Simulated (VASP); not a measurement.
Input of a VASP 6.6.1 run:

File INCAR:

```
SYSTEM = SiRu
  ALGO = Normal
  EDIFF = 1E-6
  ENCUT = 520
  GGA = PE
  ISIF = 2
  ISMEAR = 0
  LASPH = .True.
  LCHARG = .False.
  LREAL = .False.
  LWAVE = .False.
  NBANDS = 16
  NELM = 100
  PREC = Accurate
  SIGMA = 0.1
```

Contents of KPOINTS:

```
k-points
0
Gamma
  14 14 14
  0 0 0
```

POSCAR

```
SiRu
1.0
    3.0534085181      0.0000000000      0.0000000000
    0.0000000000      2.9066100317      0.0000000000
    0.0000000000      0.0000000000      2.9066100317
Si Ru
1 1
Direct
    0.5000000000      0.5000000000      0.5000000000
    0.0000000000      0.0000000000      0.0000000000
```

Potentials or basis: VASP PAW PBE potentials, release 64 (Si, Ru_pv).

Command:

```console
$ cat potpaw_PBE.64/Si/POTCAR potpaw_PBE.64/Ru_pv/POTCAR > POTCAR
$ mpirun -np 1 vasp_std > vasp.out
```

(1) Predict the band gap on the k mesh.

(2) Predict the pressure.

Answers

(1) zero (band 9 reaches 13.73 eV, above the bottom of band 10 at 12.52 eV).

(2) -4.2 GPa.

Caveat: the cell differs from its parent crystal (uniaxial strain along a: +4.0 %).

Cost: the PBE single point behind this (2 atoms in its input) took 35 s on one MPI rank of Intel Xeon Platinum 8488C (Sapphire Rapids). The host was shared with other jobs.
